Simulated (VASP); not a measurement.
# ZnCu (P4/mmm) in VASP: further runs, part 2 of 2

VASP 6.6.1. Earlier steps stand in the parts before.

**4. Single point, PBE (strain +0.000 along x and y, -0.050 along z)**

Contents of INCAR:

```
ALGO     = Fast           # electronic algorithm
EDIFF    = 1E-6           # SCF threshold, eV
ENCUT    = 520            # plane-wave cutoff, eV
GGA      = PE             # functional
ISIF     = 2              # what is computed and relaxed
ISMEAR   = 0              # smearing method
LASPH    = True           # aspherical terms in the spheres
LCHARG   = False          # write CHGCAR
LREAL    = False          # projectors in reciprocal space
LWAVE    = False          # write WAVECAR
NBANDS   = 18             # bands
NELM     = 60             # most SCF steps
PREC     = Accurate       # precision mode
SIGMA    = 0.15           # smearing width, eV
```

Contents of KPOINTS:

```
k-points
0
Gamma
  16 16 16
```

Contents of POSCAR:

```
ZnCu
1.0
    2.9450000000      0.0000000000      0.0000000000
    0.0000000000      2.9450000000      0.0000000000
    0.0000000000      0.0000000000      2.7977500000
Zn Cu
1 1
Direct
    0.5000000000      0.5000000000      0.5000000000
    0.0000000000      0.0000000000      0.0000000000
```

Potentials or basis: VASP PAW PBE potentials, release 64 (Zn, Cu).

Command:

```bash
cat potpaw_PBE.64/Zn/POTCAR potpaw_PBE.64/Cu/POTCAR > POTCAR
mpirun -np 1 vasp_std > vasp.out
```

OUTCAR:

```text
EDIFF = 1E-6
   ENCUT = 520
   GGA = PE
   ISIF = 2
   ISMEAR = 0
   LASPH = True
   LREAL = False
   NELM = 60
   PREC = Accurate

 ion  position               nearest neighbor table
   1  0.500  0.500  0.500-   2 2.51   2 2.51   2 2.51   2 2.51   2 2.51   2 2.51   2 2.51   2 2.51

   2  0.000  0.000  0.000-   1 2.51   1 2.51   1 2.51   1 2.51   1 2.51   1 2.51   1 2.51   1 2.51

  LATTYP: Found a simple tetragonal cell.
 ALAT       =     2.9450000000
 C/A-ratio  =     0.9500000000

[... 696 lines left out ...]

  FORCE on cell =-STRESS in cart. coord.  units (eV):
  Direction    XX          YY          ZZ          XY          YZ          ZX
  --------------------------------------------------------------------------------------
  -------------------------------------------------------------------------------------
  Total        1.5598548      1.5598548      1.7376688      0.0000000     -0.0000000      0.0000000
  in kB      102.9947912    102.9947912    114.7355683      0.0000000     -0.0000000      0.0000000
  external PRESSURE =     106.9083835 kB  Pullay stress =       0.0000000 kB

 VOLUME and BASIS-vectors are now :
 -----------------------------------------------------------------------------
  energy-cutoff  :      520.00
  volume of cell :       24.26
      direct lattice vectors                 reciprocal lattice vectors
     2.945000000  0.000000000  0.000000000     0.339558574  0.000000000  0.000000000
     0.000000000  2.945000000  0.000000000     0.000000000  0.339558574  0.000000000
     0.000000000  0.000000000  2.797750000     0.000000000  0.000000000  0.357430078

 POSITION                                       TOTAL-FORCE (eV/Angst)
 -----------------------------------------------------------------------------------
      1.47250      1.47250      1.39888         0.000000      0.000000      0.000000
      0.00000      0.00000      0.00000         0.000000      0.000000      0.000000
 -----------------------------------------------------------------------------------
    total drift:                                0.000000      0.000000     -0.000000

  FREE ENERGIE OF THE ION-ELECTRON SYSTEM (eV)
  ---------------------------------------------------
  free  energy   TOTEN  =        -4.9570957604 eV

  energy  without entropy=       -4.9515443853  energy(sigma->0) =       -4.95432007
```

Run time: 8.9 min. Hardware: 1 thread of AMD EPYC, shared host; peak memory 0.25 GiB.

What came out:

| Quantity | Value |
| --- | --- |
| Free energy | -4.9571 eV |
| Pressure | 10.7 GPa |
| Band gap on the k mesh | zero (an odd number of electrons rules out a gap without spin polarisation) |

Stress tensor (GPa, compression positive):
```
10.30  0.00  0.00
 0.00 10.30  0.00
 0.00  0.00 11.47
```

Caveat: the cell differs from its parent crystal (strain +0.000 along x and y, -0.050 along z); the cell stands under pressure.

**5. Single point, PBE (strain -0.025 along x and y, +0.000 along z)**

Contents of INCAR:

```
PREC     = Accurate       # precision mode
ENCUT    = 520            # plane-wave cutoff, eV
EDIFF    = 1E-7           # SCF threshold, eV
ISMEAR   = 0              # smearing method
SIGMA    = 0.15           # smearing width, eV
LREAL    = F              # projectors in reciprocal space
LASPH    = T              # aspherical terms in the spheres
NELM     = 100            # most SCF steps
ALGO     = Fast           # electronic algorithm
ISIF     = 2              # what is computed and relaxed
LWAVE    = F              # write WAVECAR
LCHARG   = F              # write CHGCAR
GGA      = PE             # functional
NBANDS   = 18             # bands
```

Contents of KPOINTS:

```
regular mesh
0
Gamma
  16 16 16
```

Contents of POSCAR:

```
ZnCu
1.0
    2.8713750000      0.0000000000      0.0000000000
    0.0000000000      2.8713750000      0.0000000000
    0.0000000000      0.0000000000      2.9450000000
Zn Cu
1 1
Direct
    0.5000000000      0.5000000000      0.5000000000
    0.0000000000      0.0000000000      0.0000000000
```

Command:

```bash
cat potpaw_PBE.64/Zn/POTCAR potpaw_PBE.64/Cu/POTCAR > POTCAR
mpirun -np 1 vasp_std > vasp.out
```

It took 10 min on 1 thread of AMD EPYC, shared host; peak memory 0.26 GiB.

It converged, with:

```
Free energy            : -4.9594 eV
Pressure               : 10.2 GPa
Band gap on the k mesh : zero (an odd number of electrons rules out a gap without spin polarisation)
```

Levels at points of the mesh, in eV from the Fermi level:
```csv
k point,band 9,band 10,band 11,band 12,band 13,band 14,band 15,band 16
"(0.00, 0.00, 0.00)",-2.86,-2.86,-2.84,5.78,6.70,6.70,11.20,11.80
"(0.50, 0.00, 0.00)",-3.52,-3.43,-2.95,-2.02,11.68,12.24,12.51,13.13
"(0.50, 0.50, 0.00)",-3.03,-2.58,-1.96,-1.96,2.12,2.47,14.03,15.47
"(0.00, 0.00, 0.50)",-3.42,-3.42,-2.92,-2.20,12.24,12.24,12.89,12.89
"(0.50, 0.00, 0.50)",-2.98,-2.63,-2.16,-2.11,1.87,2.19,14.70,16.13
"(0.50, 0.50, 0.50)",-2.62,-2.56,4.21,4.40,4.40,4.52,4.58,4.58
```

Caveat: the cell differs from its parent crystal (strain -0.025 along x and y, +0.000 along z); the cell stands under pressure.

**6. The runs side by side**

| cell | further INCAR settings | gap on the mesh (eV) | pressure (GPa) |
| --- | --- | --- | --- |
| a = 2.871, b = 2.871, c = 2.798 Å, 2 atoms | ALGO = Fast; EDIFF = 1e-07; NBANDS = 18 | none | 19.8 |
| a = 2.798, b = 2.798, c = 3.019 Å, 2 atoms | ALGO = Fast; EDIFF = 1e-07; NBANDS = 18 | none | 14.9 |
| a = 2.945, b = 2.945, c = 2.798 Å, 2 atoms | ALGO = Fast; EDIFF = 1e-06; NBANDS = 18 | none | 10.7 |
| a = 2.871, b = 2.871, c = 2.945 Å, 2 atoms | ALGO = Fast; EDIFF = 1e-07; NBANDS = 18 | none | 10.2 |

Alike in all rows: task single point; level PBE; potentials or basis VASP PAW PBE potentials, release 64 (Zn, Cu); no spin polarisation; k mesh 16 × 16 × 16; cutoff (eV) 520; smearing gaussian 0.15 eV.

Caveats: the cell stands under pressure.

Total energies depend on the potentials used, so only differences within one code and one set of settings carry meaning.
